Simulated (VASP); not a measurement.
Al4GaRu2, 7 atoms in the cell. The typed cell holds 7 atoms: a = 4.326 Å, b = 4.903 Å, c = 5.080 Å, α = 95.71°, β = 93.24°, γ = 92.03°. 

```yaml
Program: VASP 6.6.1
Task: relaxation of cell and atoms
Functional: PBE
Potentials_or_basis: VASP PAW PBE potentials, release 64 (Al, Ga_d, Ru_pv)
Cutoff: 600 eV
k_mesh: 6 × 4 × 4
Occupations: gaussian, width 0.2 eV
Spin: no spin polarisation
Dipole_correction: no
Further_INCAR_settings: ALGO = Fast; EDIFF = 1e-06; IBRION = 2; EDIFFG = -0.025; NSW = 80; ISIF = 3
```

Potentials or basis: VASP PAW PBE potentials, release 64 (Al, Ga_d, Ru_pv).

The run is started by

```sh
$ cat potpaw_PBE.64/Al/POTCAR potpaw_PBE.64/Ga_d/POTCAR potpaw_PBE.64/Ru_pv/POTCAR > POTCAR
$ mpirun -np 1 vasp_std > vasp.out
```

Hardware: 1 thread of Intel(R) Xeon(R) 6975P-C (Granite Rapids) (shared host).

Task: How long does it take, and how much memory?

Result: Run time: 24 min on 1 thread of Intel(R) Xeon(R) 6975P-C (Granite Rapids), on a shared host, peak memory 0.39 GiB. Counts: scf iterations 214, k points 52, ion steps 21.
